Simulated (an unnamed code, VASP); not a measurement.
**One calculation of AgB2, two programs**

```
Ag B
1.0
     4.83466   -1.47300    0.00569
     4.83466    1.47300    0.00569
    -0.54519    0.00000    4.76513
Ag B
2 4
Direct
  0.85181 0.85181 0.84011
  0.31950 0.31950 0.31627
  0.03178 0.03178 0.56652
  0.64641 0.64641 0.10151
  0.56793 0.56793 0.76640
  0.57711 0.57711 0.40919
```

Change from the starting cell: the structure that the rattled cell fell into.

Alike in both runs: functional PBE; k mesh 14 × 14 × 8; occupations gaussian, width 0.1 eV; no spin polarisation.

The unnamed code relaxed the structure, and its values are those at the end. VASP's run is a single point on that final structure, the one shown.

|  | VASP | unnamed code |
| --- | --- | --- |
| version | VASP 6.6.1 | unnamed code |
| potentials or method | VASP PAW PBE potentials, release 64 (Ag, B) | scalar-relativistic, plane waves, PAW |
| plane-wave cutoff (eV) | 520 | 420 |
| valence electrons in the cell | 34 | 50 |

|  | VASP | unnamed code | unnamed code less VASP |
| --- | --- | --- | --- |
| gap on the k mesh at the Fermi level (eV) | none | none | - |
| pressure (GPa) | -0.1 | 0.0 | +0.13 |
| rms of the force components (eV/Å) | 0.005 | 0.002 | -0.0032 |

A gap of «none» marks a metal or a gap that the smearing closes. VASP's potentials hold 34 valence electrons a cell and the unnamed code's 50, so a difference there can come from the potentials and not from the codes.

Time and hardware:

- unnamed code: 137 s of wall time on 1 thread of an Intel Xeon 6975P-C (Granite Rapids), started by `dft run input.yaml --threads 1 --pin off --max-ram 2560MiB --backend cpu --events-out ev --progress --plain --runs-dir out`.

Each time is that of a single run on a shared host, so it is rough. The unnamed code's time covers its whole relaxation, of 4 steps. The unnamed code was a development build. These times show the scale of the cost.
